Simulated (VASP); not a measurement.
# Ni (Im-3m) in VASP: further runs

The runs below take Ni through single point, with r2SCAN.

Program: VASP 6.6.1. These are calculated values, not measurements. Logs are shortened: lines on timing, memory, paths and dates and some standing lists are left out, and cuts for length are marked.

**1. The cell of the first run**

Symmetry: Im-3m, No. 229, cubic system. Conventional cell: a = 2.680 Å, b = 2.680 Å, c = 2.680 Å, α = 90.00°, β = 90.00°, γ = 90.00°. Within 3.1 Å of Ni (site symmetry m-3m) lie 14 Ni at 2.32 to 2.68 Å.

**2. Single point, r2SCAN (volume scaled by 0.92)**

File POSCAR:

```
Ni
1.0
   -1.3402045920      1.3402045920      1.3402045920
    1.3402045920     -1.3402045920      1.3402045920
    1.3402045920      1.3402045920     -1.3402045920
Ni
1
Direct
    0.0000000000      0.0000000000      0.0000000000
```

File INCAR.step1:

```
SYSTEM = Ni
PREC = Accurate
ENCUT = 520
ISMEAR = -1
SIGMA = 0.1
LREAL = .FALSE.
LASPH = .TRUE.
NELM = 60
NBANDS = 11
GGA = PE
ALGO = Normal
EDIFF = 1E-4
LWAVE = .TRUE.
LCHARG = .FALSE.
```

File INCAR.step2:

```
SYSTEM = Ni
PREC = Accurate
ENCUT = 520
EDIFF = 1E-6
ISMEAR = -1
SIGMA = 0.1
LREAL = .FALSE.
LASPH = .TRUE.
NELM = 60
ALGO = Normal
ISIF = 2
LWAVE = .FALSE.
LCHARG = .FALSE.
METAGGA = R2SCAN
LMIXTAU = .TRUE.
NBANDS = 11
ISTART = 1
```

File KPOINTS:

```
Automatic mesh
0
G
  18 18 18
  0 0 0
```

Potentials or basis: VASP PAW PBE potentials, release 64 (Ni).

Run with:

```bash
cat potpaw_PBE.64/Ni/POTCAR > POTCAR
cp INCAR.step1 INCAR
mpirun -np 1 vasp_std > vasp.out
cp INCAR.step2 INCAR
mpirun -np 1 vasp_std > vasp.out
```

OUTCAR:

```text
SYSTEM = Ni
   PREC = Accurate
   ENCUT = 520
   EDIFF = 1E-6
   ISMEAR = -1
   LREAL = .FALSE.
   LASPH = .TRUE.
   NELM = 60
   ISIF = 2
   METAGGA = R2SCAN
   ISTART = 1

 ion  position               nearest neighbor table
   1  0.000  0.000  0.000-

  LATTYP: Found a body centered cubic cell.
 ALAT       =     2.6804091840

  Lattice vectors:

 A1 = (  -1.3402045920,   1.3402045920,   1.3402045920)
 A2 = (   1.3402045920,  -1.3402045920,   1.3402045920)
 A3 = (   1.3402045920,   1.3402045920,  -1.3402045920)

Analysis of symmetry for initial positions (statically):
=====================================================================
 Subroutine PRICEL returns:
 Original cell was already a primitive cell.

 Routine SETGRP: Setting up the symmetry group for a
 body centered cubic supercell.

 Subroutine GETGRP returns: Found 48 space group operations
 (whereof 48 operations were pure point group operations)
 out of a pool of 48 trial point group operations.

The static configuration has the point symmetry O_h .

Analysis of symmetry for dynamics (positions and initial velocities):
=====================================================================
 Subroutine PRICEL returns:
 Original cell was already a primitive cell.

 Routine SETGRP: Setting up the symmetry group for a
 body centered cubic supercell.

 Subroutine GETGRP returns: Found 48 space group operations
 (whereof 48 operations were pure point group operations)
 out of a pool of 48 trial point group operations.

The dynamic configuration has the point symmetry O_h .

 Subroutine INISYM returns: Found 48 space group operations
 (whereof 48 operations are pure point group operations),
 and found     1 'primitive' translations

----------------------------------------------------------------------------------------

                                     Primitive cell

  volume of cell :       9.6288

  direct lattice vectors                    reciprocal lattice vectors
    -1.340204592  1.340204592  1.340204592     0.000000000  0.373077367  0.373077367
     1.340204592 -1.340204592  1.340204592     0.373077367  0.000000000  0.373077367
     1.340204592  1.340204592 -1.340204592     0.373077367  0.373077367  0.000000000

  length of vectors
     2.321302446  2.321302446  2.321302446     0.527611072  0.527611072  0.527611072

  position of ions in fractional coordinates (direct lattice)
     0.000000000  0.000000000  0.000000000

  ion indices of the primitive-cell ions
   primitive index   ion index
                 1           1

----------------------------------------------------------------------------------------

 KPOINTS: Automatic mesh

Automatic generation of k-mesh.
 Grid dimensions read from file:
 generate k-points for:   18   18   18

 Generating k-lattice:

  Cartesian coordinates                     Fractional coordinates (reciprocal lattice)
     0.000000000  0.020726520  0.020726520     0.055555556  0.000000000  0.000000000
     0.020726520  0.000000000  0.020726520     0.000000000  0.055555556  0.000000000
     0.020726520  0.020726520  0.000000000     0.000000000  0.000000000  0.055555556

  Length of vectors
     0.029311726  0.029311726  0.029311726

  Shift w.r.t. Gamma in fractional coordinates (k-lattice)
     0.000000000  0.000000000  0.000000000

 Subroutine IBZKPT returns following result:
 ===========================================

 Found    195 irreducible k-points:

 Following reciprocal coordinates:
            Coordinates               Weight
  0.000000  0.000000  0.000000      1.000000
  0.055556  0.000000  0.000000     12.000000
  0.111111  0.000000  0.000000     12.000000
  0.166667  0.000000  0.000000     12.000000
  0.222222  0.000000  0.000000     12.000000
  0.277778  0.000000  0.000000     12.000000
[... 16 lines left out ...]
  0.333333  0.111111  0.000000     48.000000
  0.388889  0.111111 -0.000000     48.000000
 [... further k-points ...]
   k-points           NKPTS =    195   k-points in BZ     NKDIM =    195   number of bands    NBANDS=     11
   number of dos      NEDOS =    301   number of ions     NIONS =      1
   total plane-waves  NPLWV =   5832
   dimension x,y,z NGX =    18 NGY =   18 NGZ =   18
   dimension x,y,z NGXF=    36 NGYF=   36 NGZF=   36
   ions per type =               1
   NGX,Y,Z   is equivalent  to a cutoff of  12.89, 12.89, 12.89 a.u.
   NGXF,Y,Z  is equivalent  to a cutoff of  25.78, 25.78, 25.78 a.u.
 SYSTEM =  Ni
   PREC   = accura    normal or accurate (medium, high low for compatibility)
   ISTART =      1    job   : 0-new  1-cont  2-samecut
   ICHARG =      0    charge: 1-file 2-atom 10-const
   ISPIN  =      1    spin polarized calculation?
   LNONCOLLINEAR =      F non collinear calculations
   LSORBIT =      F    spin-orbit coupling
   LASPH  =      T    aspherical Exc in radial PAW
   ENCUT  =  520.0 eV  38.22 Ry    6.18 a.u.   4.32  4.32  4.32*2*pi/ulx,y,z
   NELM   =     60;   NELMIN=  2; NELMDL=  0     # of ELM steps
   EDIFF  = 0.1E-05   stopping-criterion for ELM
   LREAL  =      F    real-space projection
   EDIFFG = 0.1E-04   stopping-criterion for IOM
   NSW    =      0    number of steps for IOM
   IBRION =     -1    ionic relax: 0-MD 1-quasi-New 2-CG
   NFREE  =      0    steps in history (QN), initial steepest desc. (CG)
   ISIF   =      2    stress and relaxation
   ISYM   =      2    0-nonsym 1-usesym 2-fastsym
   POTIM  = 0.5000    time-step for ionic-motion
   TEBEG  =    0.0;   TEEND  =   0.0 temperature during run
   PSTRESS=    0.0 pullay stress
   NELECT =      10.0000    total number of electrons
   NUPDOWN=      -1.0000    fix difference up-down
   EMIN   =  10.00;   EMAX   =-10.00  energy-range for DOS
   EFERMI =   0.00;   METHOD = LEGACY
   ISMEAR =    -1;   SIGMA  =   0.10  broadening in eV -4-tet -1-fermi 0-gaus
   EFERMI_NEDOS =   21; number of points for ismear=-14 and -15
   IALGO  =     38    algorithm
   IMIX   =      4    mixing-type and parameters
     AMIX     =   0.40;   BMIX     =  1.00
     AMIX_MAG =   1.60;   BMIX_MAG =  1.00
  volume/ion in A,a.u.               =       9.63        64.98
  Fermi-wavevector in a.u.,A,eV,Ry     =   1.657870  3.132919 37.396048  2.748532
  Thomas-Fermi vector in A             =   2.745548
   LORBIT       =      0    0 simple, 1 ext, 2 COOP (PROOUT), +10 PAW based schemes
   METAGGA = R2SCAN    functional components
   LHFCALC =     F    Hartree Fock is set to
   AEXX    =    0.0000 exact exchange contribution
   IVDW    =     0    specifies the selected vdW correction
   LEPSILON=     F    determine dielectric tensor
   LRPA    =     F    only Hartree local field effects (RPA)
 non-spin polarized calculation
  energy-cutoff  :      520.00
  volume of cell :        9.63
 maximum number of plane-waves:       268
 NGX is ok and might be reduce to    18
   NGX =  9   NGY =  9   NGZ =  9

 number of electron       9.9999996 magnetization

 Free energy of the ion-electron system (eV)
  ---------------------------------------------------
  ext. energy  EPLUGINS =         0.00000000
  ---------------------------------------------------
  free energy    TOTEN  =       -11.74925163 eV

  energy without entropy =      -11.69798000  energy(sigma->0) =      -11.72361581

 E-fermi :  10.8028     XC(G=0): -15.2064

 val. band max:       10.7958209405   @ k =  -0.3333   0.3333   0.1111
 cond. band min:      10.8078930447   @ k =  -0.4444   0.4444   0.4444
 fundamental gap:      0.0120721043
 Fermi energy:        10.8028233746

 k-point     1 :       0.0000    0.0000    0.0000
  band No.  band energies     occupation
      1       0.7475      2.00000
      2       8.5139      2.00000
      3       8.5139      2.00000
      4       8.5140      2.00000
      5      10.0224      1.99918
      6      10.0224      1.99918
      7      39.7239      0.00000
      8      39.7239      0.00000
      9      39.7240      0.00000
     10      45.6660      0.00000
     11      45.6660      0.00000

 k-point     2 :       0.0556    0.0000    0.0000
  band No.  band energies     occupation
      1       0.8933      2.00000
      2       8.4761      2.00000
      3       8.5101      2.00000
      4       8.5859      2.00000
      5       9.9842      1.99944
      6      10.0254      1.99916
      7      38.6552      0.00000
      8      39.4942      0.00000
      9      39.5802      0.00000
     10      44.9318      0.00000
     11      45.7530      0.00000

 k-point     3 :       0.1111    0.0000    0.0000
  band No.  band energies     occupation
      1       1.3233      2.00000
      2       8.3683      2.00000
      3       8.4880      2.00000
      4       8.7965      2.00000
      5       9.8926      1.99978
      6      10.0350      1.99908
      7      36.2219      0.00000
      8      38.6903      0.00000
      9      39.2246      0.00000
     10      43.5082      0.00000
     11      44.2946      0.00000

 k-point     4 :       0.1667    0.0000    0.0000
  band No.  band energies     occupation
      1       2.0134      2.00000
      2       8.2054      2.00000
      3       8.4266      2.00000
      4       9.1290      2.00000
      5       9.8066      1.99991
      6      10.0527      1.99890
      7      33.2644      0.00000
      8      37.3934      0.00000
      9      38.7939      0.00000
     10      41.3290      0.00000
     11      43.2174      0.00000
[... 239 lines left out ...]
 k-point    22 :       0.2778    0.1111    0.0000
  band No.  band energies     occupation
      1       5.1148      2.00000
      2       7.6279      2.00000
      3       8.1982      2.00000
      4       9.8166      1.99990
      5      10.2609      1.99118
      6      11.0415      0.16832
      7      24.4705      0.00000
      8      30.4405      0.00000
      9      34.7473      0.00000
     10      39.5940      0.00000
     11      45.0659      0.00000

 k-point    23 :       0.3333    0.1111    0.0000
  band No.  band energies     occupation
      1       5.6060      2.00000
      2       7.4913      2.00000
      3       8.6319      2.00000
      4       9.9211      1.99970
      5      10.3570      1.97710
      6      11.7597      0.00014
      7      21.8566      0.00000
      8      29.7094      0.00000
      9      33.8094      0.00000
     10      39.4119      0.00000
     11      45.0371      0.00000

 k-point    24 :       0.3889    0.1111   -0.0000
  band No.  band energies     occupation
      1       5.7697      2.00000
      2       7.4061      2.00000
      3       9.0902      2.00000
      4       9.9756      1.99949
      5      10.5098      1.89866
      6      12.5630      0.00000
      7      19.7833      0.00000
      8      29.2510      0.00000
      9      33.2224      0.00000
     10      39.2994      0.00000
     11      45.0240      0.00000

 [... further k-points ...]
[... 5 lines left out ...]
  --------------------------------------------------------------------------------------
  -------------------------------------------------------------------------------------
  Total        1.4007192      1.4007192      1.4007192     -0.0000000      0.0000000     -0.0000000
  in kB      233.0710687    233.0710687    233.0710687     -0.0000000      0.0000000     -0.0000000
  external PRESSURE =     233.0710687 kB  Pullay stress =       0.0000000 kB

 VOLUME and BASIS-vectors are now :
 -----------------------------------------------------------------------------
  energy-cutoff  :      520.00
  volume of cell :        9.63
      direct lattice vectors                 reciprocal lattice vectors
    -1.340204592  1.340204592  1.340204592     0.000000000  0.373077367  0.373077367
     1.340204592 -1.340204592  1.340204592     0.373077367  0.000000000  0.373077367
     1.340204592  1.340204592 -1.340204592     0.373077367  0.373077367  0.000000000

 POSITION                                       TOTAL-FORCE (eV/Angst)
 -----------------------------------------------------------------------------------
      0.00000      0.00000      0.00000         0.000000     -0.000000      0.000000
 -----------------------------------------------------------------------------------
    total drift:                                0.000000     -0.000000      0.000000

  FREE ENERGIE OF THE ION-ELECTRON SYSTEM (eV)
  ---------------------------------------------------
  free  energy   TOTEN  =       -11.7492516315 eV

  energy  without entropy=      -11.6979799950  energy(sigma->0) =      -11.72361581
```

It took 95 s on 1 thread of AMD EPYC 7R43 (Zen 3), shared host; peak memory 0.1 GiB.

What came out:

| Property | Result |
| --- | --- |
| Free energy | -11.7493 eV |
| Pressure | 23.3 GPa |
| Band gap on the k mesh | zero (band 5 reaches 11.30 eV, above the bottom of band 6 at 9.95 eV) |

Caveat: the cell differs from its parent crystal (volume scaled by 0.92); the PAW data sets were made with another functional, which shifts forces and pressure a little; the run has no spin polarisation. Spin polarisation is off, so any magnetic state and its effect on volume and gap are missing.

**3. Single point, r2SCAN (volume scaled by 0.96)**

File POSCAR:

```
Ni
1.0
   -1.3593529589      1.3593529589      1.3593529589
    1.3593529589     -1.3593529589      1.3593529589
    1.3593529589      1.3593529589     -1.3593529589
Ni
1
Direct
    0.0000000000      0.0000000000      0.0000000000
```

INCAR.step1, as its differences from that of step 2:

```diff
@@ -7,3 +7,3 @@
 LASPH = .TRUE.
-NELM = 60
+NELM = 100
 NBANDS = 11
```

INCAR.step2, as its differences from that of step 2:

```diff
@@ -3,3 +3,3 @@
 ENCUT = 520
-EDIFF = 1E-6
+EDIFF = 1E-7
 ISMEAR = -1
@@ -8,3 +8,3 @@
 LASPH = .TRUE.
-NELM = 60
+NELM = 100
 ALGO = Normal
```

File KPOINTS:

```
regular mesh
0
G
  18 18 18
  0 0 0
```

Potentials or basis: VASP PAW PBE potentials, release 64 (Ni).

Run with:

```bash
cat potpaw_PBE.64/Ni/POTCAR > POTCAR
cp INCAR.step1 INCAR
mpirun -np 1 vasp_std > vasp.out
cp INCAR.step2 INCAR
mpirun -np 1 vasp_std > vasp.out
```

It took 1.7 min on 1 thread of AMD EPYC 7R43 (Zen 3), shared host; peak memory 0.1 GiB.

It converged, with:

```
Free energy            : -11.7928 eV
Pressure               : 10.6 GPa
Band gap on the k mesh : zero (band 5 reaches 10.60 eV, above the bottom of band 6 at 9.33 eV)
```

Levels at points of the mesh, in eV from the Fermi level:
| k point | band 3 | band 4 | band 5 | band 6 | band 7 | band 8 |
| --- | --- | --- | --- | --- | --- | --- |
| (0.00, 0.00, 0.00) | -2.15 | -2.15 | -0.74 | -0.74 | 28.46 | 28.46 |
| (0.50, 0.00, 0.00) | -0.75 | -0.55 | 0.22 | 0.47 | 7.66 | 20.76 |
| (0.50, 0.50, 0.50) | 0.21 | 0.21 | 0.21 | 10.92 | 10.92 | 10.92 |

Caveat: the cell differs from its parent crystal (volume scaled by 0.96); the PAW data sets were made with another functional, which shifts forces and pressure a little; the run has no spin polarisation. Spin polarisation is off, so any magnetic state and its effect on volume and gap are missing.

**4. Single point, r2SCAN**

This run uses another cell than the first one, of 10.47 Å³/atom, 1.087 times its volume.

File POSCAR:

```
Ni
1.0
   -1.3779765466      1.3779765466      1.3779765466
    1.3779765466     -1.3779765466      1.3779765466
    1.3779765466      1.3779765466     -1.3779765466
Ni
1
Direct
    0.0000000000      0.0000000000      0.0000000000
```

File INCAR.step1:

```
SYSTEM = Ni
ALGO = Normal
EDIFF = 1E-4
ENCUT = 520
GGA = PE
ISMEAR = -1
LASPH = .True.
LCHARG = .False.
LREAL = .False.
LWAVE = .True.
NBANDS = 11
NELM = 60
PREC = Accurate
SIGMA = 0.1
```

File INCAR.step2:

```
SYSTEM = Ni
ALGO = Normal
EDIFF = 1E-6
ENCUT = 520
ISIF = 2
ISMEAR = -1
ISTART = 1
LASPH = .True.
LCHARG = .False.
LMIXTAU = .True.
LREAL = .False.
LWAVE = .False.
METAGGA = R2SCAN
NBANDS = 11
NELM = 60
PREC = Accurate
SIGMA = 0.1
```

File KPOINTS:

```
k-points
0
Gamma
  18 18 18
  0 0 0
```

Run with:

```bash
cat potpaw_PBE.64/Ni/POTCAR > POTCAR
cp INCAR.step1 INCAR
mpirun -np 1 vasp_std > vasp.out
cp INCAR.step2 INCAR
mpirun -np 1 vasp_std > vasp.out
```

It took 1.9 min on 1 thread of AMD EPYC 7R43 (Zen 3), shared host; peak memory 0.1 GiB.

Results (log left out):

```yaml
Free_energy: -11.8068 eV
Pressure: 0.5 GPa
Band_gap_on_the_k_mesh: zero (band 5 reaches 9.95 eV, above the bottom of band 6 at 8.76 eV)
```

Levels at points of the mesh, in eV from the Fermi level:
```csv
k point,band 1,band 2,band 3,band 4,band 5,band 6,band 7,band 8,band 9,band 10
"(0.00, 0.00, 0.00)",-9.42,-2.03,-2.03,-2.03,-0.69,-0.69,28.02,28.02,28.02,33.33
"(0.50, 0.00, 0.00)",-4.72,-3.06,-0.71,-0.52,0.28,0.44,7.33,20.38,21.80,25.30
"(0.50, 0.50, 0.50)",-4.37,-4.37,0.20,0.20,0.20,10.65,10.65,10.65,16.56,16.56
```

Caveat: the PAW data sets were made with another functional, which shifts forces and pressure a little; the run has no spin polarisation. Spin polarisation is off, so any magnetic state and its effect on volume and gap are missing.

**5. Overview**

| cell | gap on the mesh (eV) | pressure (GPa) |
| --- | --- | --- |
| a = 2.321 Å, angles 109.5°, 1 atom | none | 23.3 |
| a = 2.354 Å, angles 109.5°, 1 atom | none | 10.6 |
| a = 2.387 Å, angles 109.5°, 1 atom | none | 0.5 |

Alike in all rows: task single point; level r2SCAN; potentials or basis VASP PAW PBE potentials, release 64 (Ni); no spin polarisation; k mesh 18 × 18 × 18; cutoff (eV) 520; smearing fermi-dirac 0.1 eV.

Caveats: the PAW data sets were made with another functional, which shifts forces and pressure a little; the run has no spin polarisation.

Total energies depend on the potentials used, so only differences within one code and one set of settings carry meaning.
